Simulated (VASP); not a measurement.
Wanted: the native input for a VASP 6.6.1 run.

| Item | Value |
| --- | --- |
| Task | single point |
| Functional | RPBE |
| Potentials or basis | VASP PAW PBE potentials, release 64 (Co) |
| Cutoff | 520 eV |
| k mesh | 18 × 18 × 18 |
| Occupations | fermi-dirac, width 0.1 eV |
| Spin | no spin polarisation |
| Dipole correction | no |
| Further INCAR settings | ALGO = Normal; EDIFF = 1e-06; NBANDS = 10 |

The structure of Co lies in POSCAR:

```
Co
1.0
   -1.3561569688      1.3561569688      1.3561569688
    1.3561569688     -1.3561569688      1.3561569688
    1.3561569688      1.3561569688     -1.3561569688
Co
1
Direct
    0.0000000000      0.0000000000      0.0000000000
```

This cell differs from its parent crystal: volume scaled by 0.92.

The input as run:

INCAR

```
SYSTEM = Co
PREC     = Accurate       ! precision mode
ENCUT    = 520            ! plane-wave cutoff, eV
EDIFF    = 1E-6           ! SCF threshold, eV
ISMEAR   = -1             ! smearing method
SIGMA    = 0.1            ! smearing width, eV
LREAL    = .FALSE.        ! projectors in reciprocal space
LASPH    = .TRUE.         ! aspherical terms in the spheres
NELM     = 60             ! most SCF steps
ALGO     = Normal         ! electronic algorithm
ISIF     = 2              ! what is computed and relaxed
LWAVE    = .FALSE.        ! write WAVECAR
LCHARG   = .FALSE.        ! write CHGCAR
GGA      = RP             ! functional
NBANDS   = 10             ! bands
```

KPOINTS

```
Automatic mesh
0
G
  18 18 18
  0 0 0
```

Potentials or basis: VASP PAW PBE potentials, release 64 (Co).

Run with:

```sh
$ cat potpaw_PBE.64/Co/POTCAR > POTCAR
$ mpirun -np 1 vasp_std > vasp.out
```

Results of the run:

The pressure is 21.0 GPa.

Caveat: the PAW data sets were made with another functional, which shifts forces and pressure a little; the run has no spin polarisation.

Run time: 17 s on 1 thread of Intel(R) Xeon(R) Platinum 8259CL CPU @ 2.50GHz (Skylake/Cascade Lake), with other jobs on the host, peak memory 0.13 GiB.
